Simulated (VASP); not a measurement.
# LaYN2 (P4/nmm) in VASP: single point with PBE

Aim: the single point of LaYN2 with PBE.

All numbers are computed with VASP 6.6.1; they aren't measurements. Logs are shortened: lines on timing, memory, paths and dates and some standing lists are left out, and cuts for length are marked.

**1. The cell of the first run**

Symmetry: P4/nmm, No. 129, tetragonal system. Conventional cell: a = 3.925 Å, b = 3.925 Å, c = 8.590 Å, α = 90.00°, β = 90.00°, γ = 90.00°. Within 3.2 Å of La (site symmetry 4mm) lie 9 N at 2.37 to 3.11 Å. Y (site symmetry -4m2) has 4 N at 2.59 Å and 4 Y at 2.78 Å within 3.4 Å. N (site symmetry 4mm) has 1 N at 1.44 Å within 1.9 Å. Within 1.9 Å of N (site symmetry 4mm) lie 1 N at 1.44 Å.

The cell was generated, and may not be a known phase.

**2. Single point, PBE**

INCAR reads:

```
PREC     = Accurate       # precision mode
ENCUT    = 910            # plane-wave cutoff, eV
EDIFF    = 1E-6           # SCF threshold, eV
ISMEAR   = 0              # smearing method
SIGMA    = 0.1            # smearing width, eV
LREAL    = False          # projectors in reciprocal space
LASPH    = True           # aspherical terms in the spheres
NELM     = 200            # most SCF steps
ALGO     = Normal         # electronic algorithm
ISIF     = 2              # what is computed and relaxed
LWAVE    = False          # write WAVECAR
LCHARG   = False          # write CHGCAR
GGA      = PE             # functional
NBANDS   = 42             # bands
GGA_COMPAT= False        
LMAXMIX  = 6              # l up to which the mixer works
```

KPOINTS reads:

```
Automatic mesh
0
Gamma
  10 10 6
```

POSCAR reads:

```
LaYN2
1.0
    3.9251880500      0.0000000000      0.0000000000
    0.0000000000      3.9251880500      0.0000000000
    0.0000000000      0.0000000000      8.5901690165
La Y N
2 2 4
Direct
    0.5000000000      0.0000000000      0.6407559290
    0.0000000000      0.5000000000      0.3592440710
    0.5000000000      0.5000000000      0.0000000000
    0.0000000000      0.0000000000      0.0000000000
    0.0000000000      0.5000000000      0.8029400054
    0.5000000000      0.0000000000      0.3651375810
    0.5000000000      0.0000000000      0.1970599946
    0.0000000000      0.5000000000      0.6348624190
```

Potentials or basis: VASP PAW PBE potentials, release 64 (La, Y_sv, N_h).

Launch:

```
$ cat potpaw_PBE.64/La/POTCAR potpaw_PBE.64/Y_sv/POTCAR potpaw_PBE.64/N_h/POTCAR > POTCAR
$ mpirun -np 1 vasp_std > vasp.out
```

OUTCAR:

```text
PREC = Accurate
   ENCUT = 910
   EDIFF = 1E-6
   ISMEAR = 0
   LREAL = False
   LASPH = True
   NELM = 200
   ISIF = 2
   GGA = PE

 ion  position               nearest neighbor table
   1  0.500  0.000  0.641-   6 2.37   4 3.66   3 3.66   3 3.66   4 3.66   2 3.68   2 3.68   2 3.68
                             2 3.68
   2  0.000  0.500  0.359-   8 2.37   4 3.66   3 3.66   4 3.66   3 3.66   1 3.68   1 3.68   1 3.68
                             1 3.68
   3  0.500  0.500  0.000-   5 2.59   7 2.59   7 2.59   5 2.59   4 2.78   4 2.78   4 2.78   4 2.78
                             2 3.66   1 3.66   2 3.66   1 3.66
   4  0.000  0.000  0.000-   5 2.59   7 2.59   5 2.59   7 2.59   3 2.78   3 2.78   3 2.78   3 2.78
                             1 3.66   2 3.66   2 3.66   1 3.66
   5  0.000  0.500  0.803-   8 1.44   4 2.59   3 2.59   4 2.59   3 2.59
   6  0.500  0.000  0.365-   7 1.44   1 2.37
   7  0.500  0.000  0.197-   6 1.44   4 2.59   3 2.59   3 2.59   4 2.59
   8  0.000  0.500  0.635-   5 1.44   2 2.37

  LATTYP: Found a simple tetragonal cell.
 ALAT       =     3.9251880500
 C/A-ratio  =     2.1884732418

  Lattice vectors:

 A1 = (   3.9251880500,   0.0000000000,   0.0000000000)
 A2 = (   0.0000000000,   3.9251880500,   0.0000000000)
 A3 = (   0.0000000000,   0.0000000000,   8.5901690165)

Analysis of symmetry for initial positions (statically):
=====================================================================
 Subroutine PRICEL returns:
 Original cell was already a primitive cell.

 Routine SETGRP: Setting up the symmetry group for a
 simple tetragonal supercell.

 Subroutine GETGRP returns: Found 16 space group operations
 (whereof  8 operations were pure point group operations)
 out of a pool of 16 trial point group operations.

The static configuration has the point symmetry D_2d.
 The point group associated with its full space group is D_4h.

Analysis of symmetry for dynamics (positions and initial velocities):
=====================================================================
 Subroutine PRICEL returns:
 Original cell was already a primitive cell.

 Routine SETGRP: Setting up the symmetry group for a
 simple tetragonal supercell.

 Subroutine GETGRP returns: Found 16 space group operations
 (whereof  8 operations were pure point group operations)
 out of a pool of 16 trial point group operations.

The dynamic configuration has the point symmetry D_2d.
 The point group associated with its full space group is D_4h.

 Subroutine INISYM returns: Found 16 space group operations
 (whereof  8 operations are pure point group operations),
 and found     1 'primitive' translations

----------------------------------------------------------------------------------------

                                     Primitive cell

  volume of cell :     132.3496

  direct lattice vectors                    reciprocal lattice vectors
     3.925188050  0.000000000  0.000000000     0.254764864  0.000000000  0.000000000
     0.000000000  3.925188050  0.000000000     0.000000000  0.254764864  0.000000000
     0.000000000  0.000000000  8.590169017     0.000000000  0.000000000  0.116412145

  length of vectors
     3.925188050  3.925188050  8.590169017     0.254764864  0.254764864  0.116412145

  position of ions in fractional coordinates (direct lattice)
     0.500000000  0.000000000  0.640755929
     0.000000000  0.500000000  0.359244071
     0.500000000  0.500000000  0.000000000
     0.000000000  0.000000000  0.000000000
     0.000000000  0.500000000  0.802940005
     0.500000000  0.000000000  0.365137581
     0.500000000  0.000000000  0.197059995
     0.000000000  0.500000000  0.634862419

  ion indices of the primitive-cell ions
   primitive index   ion index
                 1           1
                 2           2
                 3           3
                 4           4
                 5           5
                 6           6
                 7           7
                 8           8

----------------------------------------------------------------------------------------

 KPOINTS: Automatic mesh

Automatic generation of k-mesh.
 Grid dimensions read from file:
 generate k-points for:   10   10    6

 Generating k-lattice:

  Cartesian coordinates                     Fractional coordinates (reciprocal lattice)
     0.025476486  0.000000000  0.000000000     0.100000000  0.000000000  0.000000000
     0.000000000  0.025476486  0.000000000     0.000000000  0.100000000  0.000000000
     0.000000000  0.000000000  0.019402024     0.000000000  0.000000000  0.166666667

  Length of vectors
     0.025476486  0.025476486  0.019402024

  Shift w.r.t. Gamma in fractional coordinates (k-lattice)
     0.000000000  0.000000000  0.000000000

 Subroutine IBZKPT returns following result:
 ===========================================

 Found     84 irreducible k-points:

 Following reciprocal coordinates:
            Coordinates               Weight
  0.000000  0.000000  0.000000      1.000000
  0.100000  0.000000  0.000000      4.000000
  0.200000  0.000000  0.000000      4.000000
  0.300000  0.000000  0.000000      4.000000
  0.400000  0.000000  0.000000      4.000000
  0.500000  0.000000  0.000000      2.000000
[... 16 lines left out ...]
  0.100000  0.000000  0.166667      8.000000
  0.200000  0.000000  0.166667      8.000000
 [... further k-points ...]
   k-points           NKPTS =     84   k-points in BZ     NKDIM =     84   number of bands    NBANDS=     42
   number of dos      NEDOS =    301   number of ions     NIONS =      8
   total plane-waves  NPLWV = 144000
   dimension x,y,z NGX =    40 NGY =   40 NGZ =   90
   dimension x,y,z NGXF=    80 NGYF=   80 NGZF=  180
   ions per type =               2   2   4
   NGX,Y,Z   is equivalent  to a cutoff of  16.94, 16.94, 17.42 a.u.
   NGXF,Y,Z  is equivalent  to a cutoff of  33.88, 33.88, 34.84 a.u.
 SYSTEM =  unknown system
   PREC   = accura    normal or accurate (medium, high low for compatibility)
   ISTART =      0    job   : 0-new  1-cont  2-samecut
   ICHARG =      2    charge: 1-file 2-atom 10-const
   ISPIN  =      1    spin polarized calculation?
   LNONCOLLINEAR =      F non collinear calculations
   LSORBIT =      F    spin-orbit coupling
   LASPH  =      T    aspherical Exc in radial PAW
   ENCUT  =  910.0 eV  66.88 Ry    8.18 a.u.   9.65  9.65 21.13*2*pi/ulx,y,z
   NELM   =    200;   NELMIN=  2; NELMDL= -5     # of ELM steps
   EDIFF  = 0.1E-05   stopping-criterion for ELM
   LREAL  =      F    real-space projection
   EDIFFG = 0.1E-04   stopping-criterion for IOM
   NSW    =      0    number of steps for IOM
   IBRION =     -1    ionic relax: 0-MD 1-quasi-New 2-CG
   NFREE  =      0    steps in history (QN), initial steepest desc. (CG)
   ISIF   =      2    stress and relaxation
   ISYM   =      2    0-nonsym 1-usesym 2-fastsym
   POTIM  = 0.5000    time-step for ionic-motion
   TEBEG  =    0.0;   TEEND  =   0.0 temperature during run
   PSTRESS=    0.0 pullay stress
   NELECT =      64.0000    total number of electrons
   NUPDOWN=      -1.0000    fix difference up-down
   EMIN   =  10.00;   EMAX   =-10.00  energy-range for DOS
   EFERMI =   0.00;   METHOD = LEGACY
   ISMEAR =     0;   SIGMA  =   0.10  broadening in eV -4-tet -1-fermi 0-gaus
   EFERMI_NEDOS =   21; number of points for ismear=-14 and -15
   IALGO  =     38    algorithm
   IMIX   =      4    mixing-type and parameters
     AMIX     =   0.40;   BMIX     =  1.00
     AMIX_MAG =   1.60;   BMIX_MAG =  1.00
  volume/ion in A,a.u.               =      16.54       111.64
  Fermi-wavevector in a.u.,A,eV,Ry     =   1.284973  2.428247 22.465330  1.651155
  Thomas-Fermi vector in A             =   2.417135
   LORBIT       =      0    0 simple, 1 ext, 2 COOP (PROOUT), +10 PAW based schemes
   GGA     = PE    functional components
   LHFCALC =     F    Hartree Fock is set to
   AEXX    =    0.0000 exact exchange contribution
   IVDW    =     0    specifies the selected vdW correction
   LEPSILON=     F    determine dielectric tensor
   LRPA    =     F    only Hartree local field effects (RPA)
 non-spin polarized calculation
 Gauss-broadening in eV      SIGMA  =   0.10
  energy-cutoff  :      910.00
  volume of cell :      132.35
 maximum number of plane-waves:      8298
 NGX is ok and might be reduce to    40
   NGX = 19   NGY = 19   NGZ = 43

 number of electron      63.9999999 magnetization

 Free energy of the ion-electron system (eV)
  ---------------------------------------------------
  ext. energy  EPLUGINS =         0.00000000
  ---------------------------------------------------
  free energy    TOTEN  =       -59.28874422 eV

  energy without entropy =      -59.26248992  energy(sigma->0) =      -59.27561707

 E-fermi :   8.0203     XC(G=0): -10.9545

 val. band max:        8.0130176681   @ k =   0.3000   0.3000   0.3333
 cond. band min:       8.0250849523   @ k =   0.3000   0.0000   0.3333
 fundamental gap:      0.0120672842
 Fermi energy:         8.0203481127

 k-point     1 :       0.0000    0.0000    0.0000
  band No.  band energies     occupation
      1     -34.4663      2.00000
      2     -33.7227      2.00000
      3     -24.5331      2.00000
      4     -24.3453      2.00000
      5     -15.3139      2.00000
      6     -15.3139      2.00000
[... 34 lines left out ...]
     41      10.5980      0.00000
     42      10.6073      0.00000

 k-point     2 :       0.1000    0.0000    0.0000
  band No.  band energies     occupation
      1     -34.4484      2.00000
      2     -33.7412      2.00000
      3     -24.5240      2.00000
      4     -24.3452      2.00000
      5     -15.2824      2.00000
      6     -15.2705      2.00000
[... 34 lines left out ...]
     41      10.5746      0.00000
     42      10.5816      0.00000

 k-point     3 :       0.2000    0.0000    0.0000
  band No.  band energies     occupation
      1     -34.3966      2.00000
      2     -33.7949      2.00000
      3     -24.4989      2.00000
      4     -24.3461      2.00000
      5     -15.1864      2.00000
      6     -15.1429      2.00000
[... 897 lines left out ...]
      4     -24.3449      2.00000
      5     -15.2824      2.00000
      6     -15.2705      2.00000
[... 34 lines left out ...]
     41      10.5426      0.00000
     42      10.5875      0.00000

 k-point    24 :       0.2000    0.0000    0.1667
  band No.  band energies     occupation
      1     -34.3966      2.00000
      2     -33.7949      2.00000
      3     -24.4991      2.00000
      4     -24.3459      2.00000
      5     -15.1864      2.00000
      6     -15.1429      2.00000
[... 34 lines left out ...]
     41      10.5225      0.00000
     42      10.6345      0.00000

 [... further k-points ...]
[... 5 lines left out ...]
  --------------------------------------------------------------------------------------
  -------------------------------------------------------------------------------------
  Total       -0.1592913     -0.1592913     -0.2162532      0.0000000      0.0000000      0.0000000
  in kB       -1.9283238     -1.9283238     -2.6178840      0.0000000      0.0000000      0.0000000
  external PRESSURE =      -2.1581772 kB  Pullay stress =       0.0000000 kB

 VOLUME and BASIS-vectors are now :
 -----------------------------------------------------------------------------
  energy-cutoff  :      910.00
  volume of cell :      132.35
      direct lattice vectors                 reciprocal lattice vectors
     3.925188050  0.000000000  0.000000000     0.254764864  0.000000000  0.000000000
     0.000000000  3.925188050  0.000000000     0.000000000  0.254764864  0.000000000
     0.000000000  0.000000000  8.590169017     0.000000000  0.000000000  0.116412145

 POSITION                                       TOTAL-FORCE (eV/Angst)
 -----------------------------------------------------------------------------------
      1.96259      0.00000      5.50420        -0.000000      0.000000     -0.021328
      0.00000      1.96259      3.08597         0.000000      0.000000      0.021328
      1.96259      1.96259      0.00000         0.000000     -0.000000      0.000000
      0.00000      0.00000      0.00000         0.000000      0.000000      0.000000
      0.00000      1.96259      6.89739         0.000000      0.000000      0.007311
      1.96259      0.00000      3.13659         0.000000      0.000000      0.024875
      1.96259      0.00000      1.69278        -0.000000      0.000000     -0.007311
      0.00000      1.96259      5.45358         0.000000      0.000000     -0.024875
 -----------------------------------------------------------------------------------
    total drift:                                0.000000     -0.000000     -0.000000

  FREE ENERGIE OF THE ION-ELECTRON SYSTEM (eV)
  ---------------------------------------------------
  free  energy   TOTEN  =       -59.2887442204 eV

  energy  without entropy=      -59.2624899228  energy(sigma->0) =      -59.27561707
```

Run time: 25 min. Hardware: 1 thread of Intel Xeon Platinum 8259CL at 2.50GHz (Skylake/Cascade Lake), shared host; peak memory 1.2 GiB.

Results:

```yaml
Free_energy: -59.2887 eV
Pressure: -0.2 GPa
Largest_force: 0.025 eV/Å
Band_gap_on_the_k_mesh: zero (bands 32 and 33 overlap by 1.30 eV)
```

Forces on the atoms (eV/Å):
```
La   0.000  0.000 -0.021
La   0.000  0.000  0.021
Y    0.000  0.000  0.000
Y    0.000  0.000  0.000
N    0.000  0.000  0.007
N    0.000  0.000  0.025
N    0.000  0.000 -0.007
N    0.000  0.000 -0.025
```

Levels at points of the mesh, in eV from the Fermi level:
```tsv
k point	band 30	band 31	band 32	band 33	band 34	band 35
(0.00, 0.00, 0.00)	-1.14	-1.09	-1.09	-1.02	-1.01	0.61
(0.50, 0.00, 0.00)	-1.19	-0.03	-0.03	1.80	1.80	1.82
(0.50, 0.50, 0.00)	-0.65	-0.48	-0.48	0.20	0.20	2.24
(0.00, 0.00, 0.50)	-1.18	-1.02	-1.01	-0.41	-0.41	0.19
(0.50, 0.00, 0.50)	-1.30	-0.04	-0.04	1.10	1.10	1.99
(0.50, 0.50, 0.50)	-1.44	-0.13	-0.13	0.49	0.49	2.27
```

Caveat: spin-orbit coupling is left out, which moves the levels of the heavy elements.
